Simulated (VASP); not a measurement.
# C (Fmmm) in VASP: a series of runs

Runs on C. Level: PBE. Tasks: single point.

Program: VASP 6.6.1. These are calculated values, not measurements. Logs are shortened: lines on timing, memory, paths and dates and some standing lists are left out, and cuts for length are marked.

## 1. The cell of the first run

It takes space group Fmmm (No. 69, orthorhombic). Conventional cell: a = 2.467 Å, b = 4.272 Å, c = 8.272 Å, α = 90.00°, β = 90.00°, γ = 90.00°. Within 1.9 Å of C (site symmetry m2m) lie 3 C at 1.42 Å.

## 2. Single point, PBE (strain along c alone, the other axes held: -3.0 %, then relaxed in part)

INCAR reads:

```
SYSTEM = C
PREC = Accurate
ENCUT = 520
EDIFF = 1E-6
ISMEAR = 0
SIGMA = 0.1
LREAL = .FALSE.
LASPH = .TRUE.
NELM = 80
ALGO = Normal
ISIF = 2
LWAVE = .FALSE.
LCHARG = .TRUE.
GGA = PE
LELF = .TRUE.
LVHAR = .TRUE.
NBANDS = 26
```

KPOINTS reads:

```
Automatic mesh
0
G
  14 8 4
  0 0 0
```

POSCAR reads:

```
C
1.0
    2.4665773906      0.0000000000      0.0000000000
    0.0000000000      4.2720832870      0.0000000000
    0.0000000000      0.0000000000      8.2717134956
C
8
Direct
    0.5000000000      0.6666087842      0.5000000000
    0.0000000000      0.8333912158      0.5000000000
    0.5000000000      0.1666087842      0.0000000000
    0.0000000000      0.3333912158      0.0000000000
    0.0000000000      0.6666087842      0.0000000000
    0.5000000000      0.8333912158      0.0000000000
    0.0000000000      0.1666087842      0.5000000000
    0.5000000000      0.3333912158      0.5000000000
```

Potentials or basis: VASP PAW PBE potentials, release 64 (C).

Run with:

```sh
$ cat potpaw_PBE.64/C/POTCAR > POTCAR
$ mpirun -np 1 vasp_std > vasp.out
```

OUTCAR:

```text
SYSTEM = C
   PREC = Accurate
   ENCUT = 520
   EDIFF = 1E-6
   ISMEAR = 0
   LREAL = .FALSE.
   LASPH = .TRUE.
   NELM = 80
   ISIF = 2
   GGA = PE

 ion  position               nearest neighbor table
   1  0.500  0.667  0.500-   8 1.42   2 1.42   2 1.42
   2  0.000  0.833  0.500-   7 1.42   1 1.42   1 1.42
   3  0.500  0.167  0.000-   6 1.42   4 1.42   4 1.42
   4  0.000  0.333  0.000-   5 1.42   3 1.42   3 1.42
   5  0.000  0.667  0.000-   4 1.42   6 1.42   6 1.42
   6  0.500  0.833  0.000-   3 1.42   5 1.42   5 1.42
   7  0.000  0.167  0.500-   2 1.42   8 1.42   8 1.42
   8  0.500  0.333  0.500-   1 1.42   7 1.42   7 1.42

  LATTYP: Found a simple orthorhombic cell.
 ALAT       =     2.4665773906
 B/A-ratio  =     1.7319883427
 C/A-ratio  =     3.3535187370

  Lattice vectors:

 A1 = (   2.4665773906,   0.0000000000,   0.0000000000)
 A2 = (   0.0000000000,   4.2720832870,   0.0000000000)
 A3 = (   0.0000000000,   0.0000000000,   8.2717134956)

Analysis of symmetry for initial positions (statically):
=====================================================================
 Subroutine PRICEL returns following result:

  LATTYP: Found a face centered orthorhombic cell.
 ALAT       =     2.4665773906
 B/A-ratio  =     1.7319883427
 C/A-ratio  =     3.3535187370

  Lattice vectors:

 A1 = (  -0.0000000000,  -2.1360416435,  -4.1358567478)
 A2 = (   1.2332886953,   0.0000000000,  -4.1358567478)
 A3 = (   1.2332886953,  -2.1360416435,   0.0000000000)

   4 primitive cells build up your supercell.

 Routine SETGRP: Setting up the symmetry group for a
 simple orthorhombic supercell.

 Subroutine GETGRP returns: Found  8 space group operations
 (whereof  8 operations were pure point group operations)
 out of a pool of  8 trial point group operations.

The static configuration has the point symmetry D_2h.

Analysis of symmetry for dynamics (positions and initial velocities):
=====================================================================
 Subroutine PRICEL returns following result:

  LATTYP: Found a face centered orthorhombic cell.
 ALAT       =     2.4665773906
 B/A-ratio  =     1.7319883427
 C/A-ratio  =     3.3535187370

  Lattice vectors:

 A1 = (  -0.0000000000,  -2.1360416435,  -4.1358567478)
 A2 = (   1.2332886953,   0.0000000000,  -4.1358567478)
 A3 = (   1.2332886953,  -2.1360416435,   0.0000000000)

   4 primitive cells build up your supercell.

 Routine SETGRP: Setting up the symmetry group for a
 simple orthorhombic supercell.

 Subroutine GETGRP returns: Found  8 space group operations
 (whereof  8 operations were pure point group operations)
 out of a pool of  8 trial point group operations.

The dynamic configuration has the point symmetry D_2h.

 Subroutine INISYM returns: Found  8 space group operations
 (whereof  8 operations are pure point group operations),
 and found     4 'primitive' translations

----------------------------------------------------------------------------------------

                                     Primitive cell

  volume of cell :      21.7906

  direct lattice vectors                    reciprocal lattice vectors
    -0.000000000 -2.136041643 -4.135856748    -0.405420079 -0.234077833 -0.120893936
     1.233288695  0.000000000 -4.135856748     0.405420079  0.234077833 -0.120893936
     1.233288695 -2.136041643  0.000000000     0.405420079 -0.234077833  0.120893936

  length of vectors
     4.654888284  4.315821132  2.466510675     0.483500999  0.483500999  0.483500999

  position of ions in fractional coordinates (direct lattice)
     0.333391216  0.666608784  0.333391216
     0.666608784  0.333391216  0.666608784

  ion indices of the primitive-cell ions
   primitive index   ion index
                 1           1
                 2           8

----------------------------------------------------------------------------------------

 KPOINTS: Automatic mesh

Automatic generation of k-mesh.
 Grid dimensions read from file:
 generate k-points for:   14    8    4

 Generating k-lattice:

  Cartesian coordinates                     Fractional coordinates (reciprocal lattice)
     0.028958577  0.000000000  0.000000000     0.071428571  0.000000000  0.000000000
     0.000000000  0.029259729  0.000000000     0.000000000  0.125000000  0.000000000
     0.000000000  0.000000000  0.030223484     0.000000000  0.000000000  0.250000000

  Length of vectors
     0.028958577  0.029259729  0.030223484

  Shift w.r.t. Gamma in fractional coordinates (k-lattice)
     0.000000000  0.000000000  0.000000000

 Subroutine IBZKPT returns following result:
 ===========================================

 Found    120 irreducible k-points:

 Following reciprocal coordinates:
            Coordinates               Weight
  0.000000  0.000000  0.000000      1.000000
  0.071429  0.000000  0.000000      2.000000
  0.142857  0.000000  0.000000      2.000000
  0.214286  0.000000  0.000000      2.000000
  0.285714  0.000000  0.000000      2.000000
  0.357143  0.000000  0.000000      2.000000
[... 16 lines left out ...]
  0.428571  0.250000  0.000000      4.000000
  0.500000  0.250000  0.000000      2.000000
 [... further k-points ...]
   k-points           NKPTS =    120   k-points in BZ     NKDIM =    120   number of bands    NBANDS=     26
   number of dos      NEDOS =    301   number of ions     NIONS =      8
   total plane-waves  NPLWV =  36864
   dimension x,y,z NGX =    18 NGY =   32 NGZ =   64
   dimension x,y,z NGXF=    36 NGYF=   64 NGZF=  128
   ions per type =               8
   NGX,Y,Z   is equivalent  to a cutoff of  12.13, 12.45, 12.86 a.u.
   NGXF,Y,Z  is equivalent  to a cutoff of  24.26, 24.91, 25.73 a.u.
 SYSTEM =  C
   PREC   = accura    normal or accurate (medium, high low for compatibility)
   ISTART =      0    job   : 0-new  1-cont  2-samecut
   ICHARG =      2    charge: 1-file 2-atom 10-const
   ISPIN  =      1    spin polarized calculation?
   LNONCOLLINEAR =      F non collinear calculations
   LSORBIT =      F    spin-orbit coupling
   LASPH  =      T    aspherical Exc in radial PAW
   ENCUT  =  520.0 eV  38.22 Ry    6.18 a.u.   4.59  7.94 15.38*2*pi/ulx,y,z
   NELM   =     80;   NELMIN=  2; NELMDL= -5     # of ELM steps
   EDIFF  = 0.1E-05   stopping-criterion for ELM
   LREAL  =      F    real-space projection
   EDIFFG = 0.1E-04   stopping-criterion for IOM
   NSW    =      0    number of steps for IOM
   IBRION =     -1    ionic relax: 0-MD 1-quasi-New 2-CG
   NFREE  =      0    steps in history (QN), initial steepest desc. (CG)
   ISIF   =      2    stress and relaxation
   ISYM   =      2    0-nonsym 1-usesym 2-fastsym
   POTIM  = 0.5000    time-step for ionic-motion
   TEBEG  =    0.0;   TEEND  =   0.0 temperature during run
   PSTRESS=    0.0 pullay stress
   NELECT =      32.0000    total number of electrons
   NUPDOWN=      -1.0000    fix difference up-down
   EMIN   =  10.00;   EMAX   =-10.00  energy-range for DOS
   EFERMI =   0.00;   METHOD = LEGACY
   ISMEAR =     0;   SIGMA  =   0.10  broadening in eV -4-tet -1-fermi 0-gaus
   EFERMI_NEDOS =   21; number of points for ismear=-14 and -15
   IALGO  =     38    algorithm
   IMIX   =      4    mixing-type and parameters
     AMIX     =   0.40;   BMIX     =  1.00
     AMIX_MAG =   1.60;   BMIX_MAG =  1.00
  volume/ion in A,a.u.               =      10.90        73.53
  Fermi-wavevector in a.u.,A,eV,Ry     =   1.172235  2.215204 18.696254  1.374136
  Thomas-Fermi vector in A             =   2.308667
   LORBIT       =      0    0 simple, 1 ext, 2 COOP (PROOUT), +10 PAW based schemes
   GGA     = PE    functional components
   LHFCALC =     F    Hartree Fock is set to
   AEXX    =    0.0000 exact exchange contribution
   IVDW    =     0    specifies the selected vdW correction
   LEPSILON=     F    determine dielectric tensor
   LRPA    =     F    only Hartree local field effects (RPA)
 non-spin polarized calculation
 Gauss-broadening in eV      SIGMA  =   0.10
  energy-cutoff  :      520.00
  volume of cell :       87.16
 maximum number of plane-waves:      2388
   NGX =  9   NGY = 15   NGZ = 31

 number of electron      32.0000004 magnetization

 Free energy of the ion-electron system (eV)
  ---------------------------------------------------
  ext. energy  EPLUGINS =         0.00000000
  ---------------------------------------------------
  free energy    TOTEN  =       -73.81031735 eV

  energy without entropy =      -73.81031288  energy(sigma->0) =      -73.81031511

 E-fermi :   2.9717     XC(G=0):  -8.9135

 val. band max:        2.7434909367   @ k =   0.3571   0.0000   0.0000
 cond. band min:       3.1937984785   @ k =   0.3571   0.0000   0.0000
 fundamental gap:      0.4503075417
 Fermi energy:         2.9717168283

 k-point     1 :       0.0000    0.0000    0.0000
  band No.  band energies     occupation
      1     -16.5286      2.00000
      2     -16.4803      2.00000
      3     -11.2807      2.00000
      4     -11.2488      2.00000
      5     -10.2384      2.00000
      6     -10.2123      2.00000
[... 18 lines left out ...]
     25      11.3217      0.00000
     26      11.3259      0.00000

 k-point     2 :       0.0714    0.0000    0.0000
  band No.  band energies     occupation
      1     -16.4380      2.00000
      2     -16.3901      2.00000
      3     -11.2031      2.00000
      4     -11.1714      2.00000
      5     -10.1620      2.00000
      6     -10.1364      2.00000
[... 18 lines left out ...]
     25      11.6948      0.00000
[... 608 lines left out ...]
     25      12.8164      0.00000
     26      13.7633      0.00000

 k-point    24 :       0.5000    0.2500    0.0000
  band No.  band energies     occupation
      1     -11.9118      2.00000
      2     -11.9118      2.00000
      3     -11.8812      2.00000
      4     -11.8812      2.00000
      5      -9.0098      2.00000
      6      -9.0098      2.00000
[... 18 lines left out ...]
     25      12.3855      0.00000
     26      12.3855      0.00000

 [... further k-points ...]

------------------------ aborting loop because EDIFF is reached ----------------------------------------

  FORCE on cell =-STRESS in cart. coord.  units (eV):
  Direction    XX          YY          ZZ          XY          YZ          ZX
  --------------------------------------------------------------------------------------
  -------------------------------------------------------------------------------------
  Total        0.3881862      0.1905686      0.0567119      0.0000000      0.0000000      0.0000000
  in kB        7.1354394      3.5029338      1.0424493      0.0000000      0.0000000      0.0000000
  external PRESSURE =       3.8936075 kB  Pullay stress =       0.0000000 kB

 VOLUME and BASIS-vectors are now :
 -----------------------------------------------------------------------------
  energy-cutoff  :      520.00
  volume of cell :       87.16
      direct lattice vectors                 reciprocal lattice vectors
     2.466577391  0.000000000  0.000000000     0.405420079  0.000000000  0.000000000
     0.000000000  4.272083287  0.000000000     0.000000000  0.234077833  0.000000000
     0.000000000  0.000000000  8.271713496     0.000000000  0.000000000  0.120893936

 POSITION                                       TOTAL-FORCE (eV/Angst)
 -----------------------------------------------------------------------------------
      1.23329      2.84781      4.13586         0.000000      0.000341     -0.000000
      0.00000      3.56032      4.13586        -0.000000     -0.000341     -0.000000
      1.23329      0.71177      0.00000        -0.000000      0.000341      0.000000
      0.00000      1.42428      0.00000        -0.000000     -0.000341      0.000000
      0.00000      2.84781      0.00000        -0.000000      0.000341      0.000000
      1.23329      3.56032      0.00000         0.000000     -0.000341     -0.000000
      0.00000      0.71177      4.13586        -0.000000      0.000341     -0.000000
      1.23329      1.42428      4.13586        -0.000000     -0.000341     -0.000000
 -----------------------------------------------------------------------------------
    total drift:                                0.000000      0.000000      0.000000

  FREE ENERGIE OF THE ION-ELECTRON SYSTEM (eV)
  ---------------------------------------------------
  free  energy   TOTEN  =       -73.8103173508 eV

  energy  without entropy=      -73.8103128772  energy(sigma->0) =      -73.81031511
```

Run time: 1.8 min. Hardware: 1 thread of AMD EPYC 9R45 (Zen 5), shared host; peak memory 0.27 GiB.

Results:

| Quantity | Value |
| --- | --- |
| Free energy | -73.8103 eV |
| Pressure | 0.4 GPa |

Caveat: the cell differs from its parent crystal (strain along c alone, the other axes held: -3.0 %, then relaxed in part); this functional lacks dispersion, which binds layers or chains, so the pressure and a relaxed spacing across them are unreliable.

(Part 1 of 2 ends here.)
